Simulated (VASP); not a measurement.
Set up this calculation in VASP 6.6.1, as the native input.

| Item | Value |
| --- | --- |
| Task | single point |
| Functional | PBE |
| Potentials or basis | VASP PAW PBE potentials, release 64 (W_sv, Ge_d) |
| Cutoff | 500 eV |
| k mesh | 14 × 14 × 14 |
| Occupations | fermi-dirac, width 0.08 eV |
| Spin | no spin polarisation |
| Dipole correction | no |
| Further INCAR settings | ALGO = Normal; EDIFF = 1e-06; NBANDS = 21 |

The structure of GeW (rocksalt type) lies in POSCAR:

```
GeW
1.0
    0.0000000000      2.3187458654      2.3187458654
    2.3187458654      0.0000000000      2.3187458654
    2.3187458654      2.3187458654      0.0000000000
W Ge
1 1
Direct
    0.0000000000      0.0000000000      0.0000000000
    0.5000000000      0.5000000000      0.5000000000
```

One way to write it, as run:

INCAR

```
PREC = Accurate ; ENCUT = 500
EDIFF = 1E-6 ; ISMEAR = -1
SIGMA = 0.08 ; LREAL = F
LASPH = T ; NELM = 120
ALGO = Normal ; ISIF = 2
LWAVE = F ; LCHARG = F
GGA = PE ; NBANDS = 21
GGA_COMPAT = F
```

KPOINTS

```
regular mesh
0
Gamma
  14 14 14
```

Potentials or basis: VASP PAW PBE potentials, release 64 (W_sv, Ge_d).

Launch:

```bash
$ cat potpaw_PBE.64/W_sv/POTCAR potpaw_PBE.64/Ge_d/POTCAR > POTCAR
$ mpirun -np 1 vasp_std > vasp.out
```

It gave:

```
Pressure               : 111.5 GPa
Band gap on the k mesh : zero (bands 14 and 15 overlap by 3.00 eV)
```

Caveat: the cell stands under pressure; spin-orbit coupling is left out, which moves the levels of the heavy elements.

Wall time 53 s on 1 thread of Intel Xeon 8481C, on a shared host, peak memory 0.18 GiB.
